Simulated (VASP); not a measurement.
Crystal: Zn.

```
Zn
1.0
     2.82277    0.00000    0.00000
    -1.41138    2.44459    0.00000
     0.00000    0.00000    9.51921
Zn
4
Direct
  0.00000 0.00000 0.00000
  0.33333 0.66667 0.25000
  0.00000 0.00000 0.50000
  0.66667 0.33333 0.75000
```

This cell differs from its parent crystal: Cd replaced by Zn, lengths x 0.908, strained.

Base run:

| Property | Result |
| --- | --- |
| Program | VASP 6.6.1 |
| Functional | PBEsol |
| Potentials or basis | VASP PAW PBE potentials, release 64 (Zn) |
| Cutoff | 500 eV |
| k mesh | 9 × 9 × 2 |
| Occupations | gaussian, width 0.1 eV |
| Spin | no spin polarisation |

Its results: band gap on the k mesh zero (bands 24 and 25 overlap by 3.04 eV); pressure -8.1 GPa.

Question: The run is repeated on the same cell with these changes: k mesh from 9 × 9 × 2 to 18 × 18 × 6. What comes out?

Answer: Band gap on the k mesh zero (bands 24 and 25 overlap by 3.33 eV); pressure -8.9 GPa.

Caveats: the cell stands under tension; the PAW data sets were made with another functional, which shifts forces and pressure a little.

Of two timed runs behind this (PBEsol single point; inputs of 4 atoms), the shorter took 48 s of wall time and the longer 4 min, on one MPI rank of Intel Xeon (Emerald Rapids). Launch command: `mpirun -np 1 vasp_std > vasp.out`. The hosts were shared, so the times are rough.
